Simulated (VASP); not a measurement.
# C19O in VASP: further runs

C19O is run at these levels: PBE+D3(BJ); tasks: single point, relaxation of the atoms.

All numbers are computed with VASP 6.6.1; they aren't measurements. Logs are shortened: lines on timing, memory, paths and dates and some standing lists are left out, and cuts for length are marked.

## (1) The cell of the first run

The cell holds a slab with vacuum, 20 atoms: a = 7.398 Å, b = 7.398 Å, c = 11.000 Å, α = 90.00°, β = 90.00°, γ = 120.00°.

## (2) Single point, PBE+D3(BJ)

Input file INCAR:

```
PREC     = Accurate       # precision mode
ENCUT    = 520            # plane-wave cutoff, eV
EDIFF    = 1E-6           # SCF threshold, eV
ISMEAR   = 0              # smearing method
SIGMA    = 0.02           # smearing width, eV
LREAL    = F              # projectors in reciprocal space
LASPH    = T              # aspherical terms in the spheres
NELM     = 120            # most SCF steps
ALGO     = Normal         # electronic algorithm
ISIF     = 2              # what is computed and relaxed
LWAVE    = F              # write WAVECAR
LCHARG   = F              # write CHGCAR
GGA      = PE             # functional
IVDW     = 12             # dispersion correction
NBANDS   = 57             # bands
GGA_COMPAT= F            
NELMDL   = -8
```

Input file KPOINTS:

```
regular mesh
0
Gamma
  2 2 1
```

Input file POSCAR:

```
C19O
1.0
    7.3980000000      0.0000000000      0.0000000000
   -3.6990000000      6.4068560000      0.0000000000
    0.0000000000      0.0000000000     11.0000000000
C O
19 1
Direct
    0.0072730286     -0.0059676251      0.1209249832
    0.2300340213      0.1150573246      0.0910506873
    0.0043908697      0.3406496534      0.0908587411
    0.2209506000      0.4452975576      0.0869144598
    0.0003448174      0.6656074208      0.0809408662
    0.2234771644      0.7778404049      0.0813166993
    0.3356983564      0.0009701158      0.0809351592
    0.5549207597      0.1109861610      0.0808248818
    0.3346330645      0.3315851395      0.0868933096
    0.5573869798      0.4439309175      0.0811256318
    0.3332712465      0.6680459473      0.0812662769
    0.5560195822      0.7803678264      0.0869176211
    0.6606557658     -0.0030710055      0.0908647420
    0.8833389807      0.1179647142      0.1204869816
    0.6671905190      0.3341270513      0.0811404079
    0.8903289285      0.4463850253      0.0808214500
    0.6697336924      0.6666846833      0.0868976316
    0.8862628455      0.7712721247      0.0910588926
    0.9451677939      0.0560788220      0.2340002679
    0.9443138838      0.0564592409      0.3429423091
```

Potentials or basis: VASP PAW PBE potentials, release 64 (C, O).

On the command line:

```sh
$ cat potpaw_PBE.64/C/POTCAR potpaw_PBE.64/O/POTCAR > POTCAR
$ mpirun -np 1 vasp_std > vasp.out
```

OUTCAR:

```text
PREC = Accurate
   ENCUT = 520
   EDIFF = 1E-6
   ISMEAR = 0
   LREAL = F
   LASPH = T
   NELM = 120
   ISIF = 2
   GGA = PE
   IVDW = 12
   NELMDL = -8
 IVDW          = 12

 ion  position               nearest neighbor table
   1  0.007  0.994  0.121-  18 1.47   2 1.47  19 1.48  14 1.59
   2  0.230  0.115  0.091-   9 1.39   7 1.41   1 1.47
   3  0.004  0.341  0.091-   4 1.39  16 1.41  14 1.47
   4  0.221  0.445  0.087-   3 1.39  11 1.43   9 1.46
   5  0.000  0.666  0.081-  16 1.40  18 1.41   6 1.43
   6  0.223  0.778  0.081-  11 1.41   7 1.43   5 1.43
   7  0.336  0.001  0.081-   8 1.40   2 1.41   6 1.43
   8  0.555  0.111  0.081-   7 1.40  13 1.41  15 1.43
   9  0.335  0.332  0.087-   2 1.39  10 1.43   4 1.46
  10  0.557  0.444  0.081-  15 1.41   9 1.43  17 1.43
  11  0.333  0.668  0.081-   6 1.41   4 1.43  12 1.43
  12  0.556  0.780  0.087-  13 1.39  11 1.43  17 1.46
  13  0.661  0.997  0.091-  12 1.39   8 1.41  14 1.47
  14  0.883  0.118  0.120-  13 1.47   3 1.47  19 1.48   1 1.59
  15  0.667  0.334  0.081-  10 1.41  16 1.43   8 1.43
  16  0.890  0.446  0.081-   5 1.40   3 1.41  15 1.43
  17  0.670  0.667  0.087-  18 1.39  10 1.43  12 1.46
  18  0.886  0.771  0.091-  17 1.39   5 1.41   1 1.47
  19  0.945  0.056  0.234-  20 1.20   1 1.48  14 1.48
  20  0.944  0.056  0.343-  19 1.20

  LATTYP: Found a hexagonal cell.
 ALAT       =     7.3980000000
 C/A-ratio  =     1.4868883482

  Lattice vectors:

 A1 = (   7.3980000000,   0.0000000000,   0.0000000000)
 A2 = (  -3.6990000000,   6.4068560000,   0.0000000000)
 A3 = (   0.0000000000,   0.0000000000,  11.0000000000)

Analysis of symmetry for initial positions (statically):
=====================================================================
 Subroutine PRICEL returns:
 Original cell was already a primitive cell.

 Routine SETGRP: Setting up the symmetry group for a
 hexagonal supercell.

 Subroutine GETGRP returns: Found  1 space group operations
 (whereof  1 operations were pure point group operations)
 out of a pool of 24 trial point group operations.

The static configuration has the point symmetry C_1 .

Analysis of symmetry for dynamics (positions and initial velocities):
=====================================================================
 Subroutine PRICEL returns:
 Original cell was already a primitive cell.

[... 124 lines left out ...]
   EDIFFG = 0.1E-04   stopping-criterion for IOM
   NSW    =      0    number of steps for IOM
   IBRION =     -1    ionic relax: 0-MD 1-quasi-New 2-CG
   NFREE  =      0    steps in history (QN), initial steepest desc. (CG)
   ISIF   =      2    stress and relaxation
   ISYM   =      2    0-nonsym 1-usesym 2-fastsym
   POTIM  = 0.5000    time-step for ionic-motion
   TEBEG  =    0.0;   TEEND  =   0.0 temperature during run
   PSTRESS=    0.0 pullay stress
   NELECT =      82.0000    total number of electrons
   NUPDOWN=      -1.0000    fix difference up-down
   EMIN   =  10.00;   EMAX   =-10.00  energy-range for DOS
   EFERMI =   0.00;   METHOD = LEGACY
   ISMEAR =     0;   SIGMA  =   0.02  broadening in eV -4-tet -1-fermi 0-gaus
   EFERMI_NEDOS =   21; number of points for ismear=-14 and -15
   IALGO  =     38    algorithm
   IMIX   =      4    mixing-type and parameters
     AMIX     =   0.40;   BMIX     =  1.00
     AMIX_MAG =   1.60;   BMIX_MAG =  1.00
  volume/ion in A,a.u.               =      26.07       175.92
  Fermi-wavevector in a.u.,A,eV,Ry     =   0.883681  1.669915 10.624679  0.780892
  Thomas-Fermi vector in A             =   2.004480
   LORBIT       =      0    0 simple, 1 ext, 2 COOP (PROOUT), +10 PAW based schemes
   GGA     = PE    functional components
   LHFCALC =     F    Hartree Fock is set to
   AEXX    =    0.0000 exact exchange contribution
   IVDW    =    12    specifies the selected vdW correction
   LEPSILON=     F    determine dielectric tensor
   LRPA    =     F    only Hartree local field effects (RPA)
 non-spin polarized calculation
 Gauss-broadening in eV      SIGMA  =   0.02
  energy-cutoff  :      520.00
  volume of cell :      521.38
 maximum number of plane-waves:     14099
 NGX is ok and might be reduce to    56

 number of electron      82.0000002 magnetization

 Free energy of the ion-electron system (eV)
  ---------------------------------------------------
  ext. energy  EPLUGINS =         0.00000000
  ---------------------------------------------------
  free energy    TOTEN  =      -177.81685218 eV

  energy without entropy =     -177.81685218  energy(sigma->0) =     -177.81685218

 E-fermi :  -1.5352     XC(G=0):  -4.3534

 val. band max:       -1.6509375946   @ k =   0.0000   0.0000   0.0000
 cond. band min:      -1.4184250810   @ k =   0.0000   0.0000   0.0000
 fundamental gap:      0.2325125136
 Fermi energy:        -1.5352337670

 k-point     1 :       0.0000    0.0000    0.0000
  band No.  band energies     occupation
      1     -24.4309      2.00000
      2     -21.4671      2.00000
      3     -19.8211      2.00000
      4     -18.6862      2.00000
      5     -18.6648      2.00000
      6     -18.5708      2.00000
[... 213 lines left out ...]
     52       4.5626      0.00000
     53       4.5737      0.00000
 [bands above 53 left out]

------------------------ aborting loop because EDIFF is reached ----------------------------------------

 Edisp (eV)   -1.77919

 E8    (eV) :    -0.5487

  FORCE on cell =-STRESS in cart. coord.  units (eV):
  Direction    XX          YY          ZZ          XY          YZ          ZX
  --------------------------------------------------------------------------------------
  -------------------------------------------------------------------------------------
  Total       7.79574     5.58292     0.52180    -1.91624     0.00067    -0.00222
  in kB      23.95608    17.15615     1.60347    -5.88854     0.00206    -0.00682
  external pressure =       14.24 kB  Pullay stress =        0.00 kB

 VOLUME and BASIS-vectors are now :
 -----------------------------------------------------------------------------
  energy-cutoff  :      520.00
  volume of cell :      521.38
      direct lattice vectors                 reciprocal lattice vectors
     7.398000000  0.000000000  0.000000000     0.135171668  0.078041398  0.000000000
    -3.699000000  6.406856000  0.000000000     0.000000000  0.156082796  0.000000000
     0.000000000  0.000000000 11.000000000     0.000000000  0.000000000  0.090909091

 POSITION                                       TOTAL-FORCE (eV/Angst)
 -----------------------------------------------------------------------------------
     -3.62312      6.36862      1.33017         0.016648     -0.007535     -0.016413
      1.27619      0.73716      1.00156        -0.010987     -0.002321     -0.000818
     -1.22758      2.18249      0.99945         0.001844     -0.005685     -0.002904
     -0.01256      2.85296      0.95606         0.010090     -0.003138     -0.001660
     -2.45953      4.26445      0.89035         0.008494      0.007922     -0.003156
     -1.22395      4.98351      0.89448        -0.011912      0.006009     -0.001171
[... 12 lines left out ...]
      6.78492      0.35929      2.57400        -0.020107      0.007695     -0.507880
      6.77719      0.36173      3.77237         0.008731     -0.003485      0.562572
 -----------------------------------------------------------------------------------
    total drift:                                0.000491     -0.000212      0.000994

  FREE ENERGIE OF THE ION-ELECTRON SYSTEM (eV)
  ---------------------------------------------------
  free  energy   TOTEN  =      -179.5960460900 eV

  energy  without entropy=     -179.5960460900  energy(sigma->0) =     -179.59604609
```

OSZICAR:

```text
N       E                     dE             d eps       ncg     rms          rms(c)
DAV:   1     0.669929156170E+03    0.66993E+03   -0.34566E+04   456   0.117E+03
DAV:   2    -0.921905467720E+02   -0.76212E+03   -0.73001E+03   647   0.290E+02
DAV:   3    -0.187518798710E+03   -0.95328E+02   -0.94732E+02   552   0.106E+02
[... 18 lines left out ...]
DAV:  22    -0.177816844528E+03   -0.25351E-04   -0.49064E-06   448   0.797E-03    0.753E-04
DAV:  23    -0.177816849603E+03   -0.50757E-05   -0.57479E-07   360   0.252E-03    0.527E-04
DAV:  24    -0.177816850979E+03   -0.13761E-05   -0.13981E-07   336   0.112E-03    0.294E-04
DAV:  25    -0.177816851982E+03   -0.10027E-05   -0.96867E-08   327   0.857E-04    0.914E-05
DAV:  26    -0.177816852179E+03   -0.19662E-06   -0.29238E-08   320   0.438E-04
   1 F= -.17959605E+03 E0= -.17959605E+03  d E =-.125552E-16
```

Wall time 3.2 min (1 thread of Intel Xeon 6975P-C (Granite Rapids), shared host); peak memory 0.61 GiB.

Results:

| Quantity | Value |
| --- | --- |
| Free energy | -179.5960 eV |
| Largest force | 0.563 eV/Å |
| Band gap on the k mesh | 0.23 eV |
| Dispersion energy per atom | -0.089 eV |

Forces in eV/Å, atoms in the order of the input:
```
C    0.017 -0.008 -0.016
C   -0.011 -0.002 -0.001
C    0.002 -0.006 -0.003
C    0.010 -0.003 -0.002
C    0.008  0.008 -0.003
C   -0.012  0.006 -0.001
C   -0.003 -0.011 -0.003
C    0.004  0.012 -0.004
C   -0.008  0.008 -0.001
C   -0.012  0.007 -0.003
C    0.013 -0.007 -0.004
C    0.007 -0.007 -0.002
C    0.007  0.000 -0.003
C    0.001  0.002 -0.004
C    0.010 -0.007 -0.001
C   -0.007 -0.009 -0.003
C   -0.011  0.003 -0.001
C   -0.005  0.011 -0.001
C   -0.020  0.008 -0.508
O    0.009 -0.003  0.563
```

Caveat: the k points lie up to 0.49 Å⁻¹ apart; there is no dipole correction, which matters where the two faces differ.

## (3) Relaxation of the atoms, PBE+D3(BJ)

Input file INCAR:

```
SYSTEM = C19O
  PREC = Accurate
  ENCUT = 520
  EDIFF = 1E-7
  ISMEAR = 0
  SIGMA = 0.02
  LREAL = .FALSE.
  LASPH = .TRUE.
  NELM = 120
  ALGO = Normal
  ISIF = 2
  LWAVE = .FALSE.
  LCHARG = .FALSE.
  GGA = PE
  IVDW = 12
  IBRION = 2
  NSW = 80
  EDIFFG = -0.03
  GGA_COMPAT = .FALSE.
  NELMIN = 4
  NELMDL = -8
```

Input file KPOINTS:

```
regular mesh
0
G
  2 2 1
  0 0 0
```

Input file POSCAR:

```
C19O
1.0
    7.3980000000      0.0000000000      0.0000000000
   -3.6990000000      6.4068560000      0.0000000000
    0.0000000000      0.0000000000     11.0000000000
C O
19 1
Direct
    0.0000000000      0.0000000000      0.0909091000
    0.2222222000      0.1111111000      0.0909091000
    0.0000000000      0.3333333000      0.0909091000
    0.2222222000      0.4444444000      0.0909091000
    0.0000000000      0.6666667000      0.0909091000
    0.2222222000      0.7777778000      0.0909091000
    0.3333333000      0.0000000000      0.0909091000
    0.5555556000      0.1111111000      0.0909091000
    0.3333333000      0.3333333000      0.0909091000
    0.5555556000      0.4444444000      0.0909091000
    0.3333333000      0.6666667000      0.0909091000
    0.5555556000      0.7777778000      0.0909091000
    0.6666667000      0.0000000000      0.0909091000
    0.8888889000      0.1111111000      0.0909091000
    0.6666667000      0.3333333000      0.0909091000
    0.8888889000      0.4444444000      0.0909091000
    0.6666667000      0.6666667000      0.0909091000
    0.8888889000      0.7777778000      0.0909091000
    0.9526964000      0.0601358000      0.2181818000
    0.9526964000      0.0601358000      0.3236364000
```

Potentials or basis: VASP PAW PBE potentials, release 64 (C, O).

On the command line:

```sh
$ cat potpaw_PBE.64/C/POTCAR potpaw_PBE.64/O/POTCAR > POTCAR
$ mpirun -np 1 vasp_std > vasp.out
```

Wall time 61 min (1 thread of Intel Xeon 6975P-C (Granite Rapids), shared host); peak memory 0.67 GiB.

Results (log left out):

```
Free energy                  : -179.5978 eV
Energy gained by relaxing    : 55.5 meV/atom
Ionic steps                  : 46
Largest force after relaxing : 0.024 eV/Å
Band gap on the k mesh       : 0.23 eV
Dispersion energy per atom   : -0.089 eV
```

Forces on the atoms (eV/Å):
```
C    0.007  0.005 -0.005
C    0.011  0.002  0.005
C   -0.001  0.007  0.006
C    0.006 -0.004  0.003
C    0.001 -0.014 -0.001
C   -0.007  0.003 -0.007
C    0.013  0.001  0.000
C   -0.006 -0.010  0.000
C   -0.006  0.003  0.003
C   -0.013  0.008 -0.005
C    0.010 -0.005 -0.003
C    0.007 -0.005  0.002
C    0.000 -0.002  0.003
C   -0.005  0.011 -0.006
C    0.007 -0.005 -0.007
C    0.001  0.009  0.000
C   -0.007  0.004  0.002
C    0.001 -0.003  0.003
C   -0.006  0.002  0.023
O   -0.012 -0.008 -0.016
```

The path:
```tsv
step	energy change (eV)	largest force (eV/Å)	pressure (GPa)
1	0.0000	3.9893	2.07
3	-0.4644	3.7340	1.50
5	-0.7103	1.3409	2.09
7	-0.7891	0.8763	2.21
9	-0.8179	1.4812	2.11
11	-0.8468	0.9233	2.23
13	-0.9013	0.7524	2.01
15	-0.9454	1.3900	1.56
17	-0.9928	0.8766	1.43
19	-0.9969	0.7540	1.38
21	-1.0291	0.9464	1.49
23	-1.0627	1.0410	1.43
25	-1.0857	0.3260	1.53
27	-1.0997	0.2703	1.48
29	-1.1036	0.2891	1.45
31	-1.1047	0.1409	1.48
33	-1.1058	0.0876	1.46
35	-1.1066	0.1317	1.42
37	-1.1074	0.2031	1.41
39	-1.1084	0.0805	1.37
41	-1.1086	0.0723	1.35
43	-1.1089	0.0490	1.34
45	-1.1090	0.0563	1.34
46	-1.1091	0.0237	1.33
```

Final structure:
```
C O
1.0
     7.39800    0.00000    0.00000
    -3.69900    6.40686    0.00000
     0.00000    0.00000   11.00000
C O
19 1
Direct
  0.00699 0.99387 0.12061
  0.22958 0.11488 0.09058
  0.00399 0.34045 0.09097
  0.22054 0.44512 0.08667
  0.00000 0.66551 0.08076
  0.22312 0.77772 0.08109
  0.33535 0.00084 0.08069
  0.55466 0.11091 0.08095
  0.33425 0.33145 0.08662
  0.55701 0.44378 0.08111
  0.33290 0.66789 0.08101
  0.55567 0.78025 0.08688
  0.66033 0.99679 0.09125
  0.88308 0.11778 0.12114
  0.66683 0.33400 0.08131
  0.88994 0.44620 0.08089
  0.66934 0.66654 0.08684
  0.88589 0.77120 0.09087
  0.94638 0.05651 0.23418
  0.94955 0.05856 0.34375
```

Levels at points of the mesh, in eV from the valence-band top:
| k point | band 37 | band 38 | band 39 | band 40 | band 41 | band 42 | band 43 | band 44 | band 45 | band 46 |
| --- | --- | --- | --- | --- | --- | --- | --- | --- | --- | --- |
| (0.00, 0.00, 0.00) | -3.07 | -3.07 | -1.54 | -0.83 | 0.00 | 0.23 | 1.66 | 1.78 | 3.34 | 3.85 |
| (0.50, 0.00, 0.00) | -2.72 | -2.50 | -2.48 | -2.29 | -0.58 | 1.22 | 1.63 | 2.50 | 2.62 | 2.93 |
| (0.00, 0.50, 0.00) | -2.72 | -2.50 | -2.48 | -2.29 | -0.58 | 1.22 | 1.63 | 2.50 | 2.62 | 2.93 |
| (0.50, 0.50, 0.00) | -2.72 | -2.57 | -2.48 | -2.33 | -0.07 | 0.85 | 1.56 | 2.23 | 2.62 | 3.34 |

Caveat: the k points lie up to 0.49 Å⁻¹ apart; there is no dipole correction, which matters where the two faces differ.
